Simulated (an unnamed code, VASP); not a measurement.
## Two plane-wave programs on ZnIF

```
Zn F I
1.0
     3.61721    0.00000    0.00000
    -1.80860    3.13259    0.00000
     0.00000    0.00000   29.23908
Zn F I
1 1 1
Cartesian
  0.0000 2.0884 9.2894
  1.8086 1.0442 10.2795
  1.8086 1.0442 7.4311
```

Alike in both runs: task single point; functional PBE; k mesh 12 × 12 × 1; occupations fermi-dirac, width 0.02 eV; no spin polarisation.

```csv
,VASP,unnamed code
version,VASP 6.6.1,unnamed code
potentials or method,"VASP PAW PBE potentials, release 64 (Zn, F, I)","plane waves, PAW"
plane-wave cutoff (eV),520,420
valence electrons in the cell,26,36
```

VASP gave:

```
rms of the force components (eV/Å) : 0.087
```

Question: What did the unnamed code give for the same quantities?

Answer: rms of the force components (eV/Å): 0.081.

Atom by atom the forces differ by 0.006 eV/Å (rms over components). With one functional, cell and mesh, what is left measures potentials, basis and numerics. VASP's potentials hold 26 valence electrons a cell and the unnamed code's 36, so a difference there can come from the potentials and not from the codes.

Neither program's run includes spin-orbit coupling.

How long it took:

- unnamed code: 6.7 s of wall time on 4 threads of an Arm Neoverse V2, started by `dft run input.yaml --threads 4 --pin off --max-ram 5529MiB --backend cpu --events-out ev --progress --plain --runs-dir out`.

Each run was timed once on a shared host, so it is rough. A time includes anything else that the run computed. The unnamed code was a development build. These times show the scale of the cost.
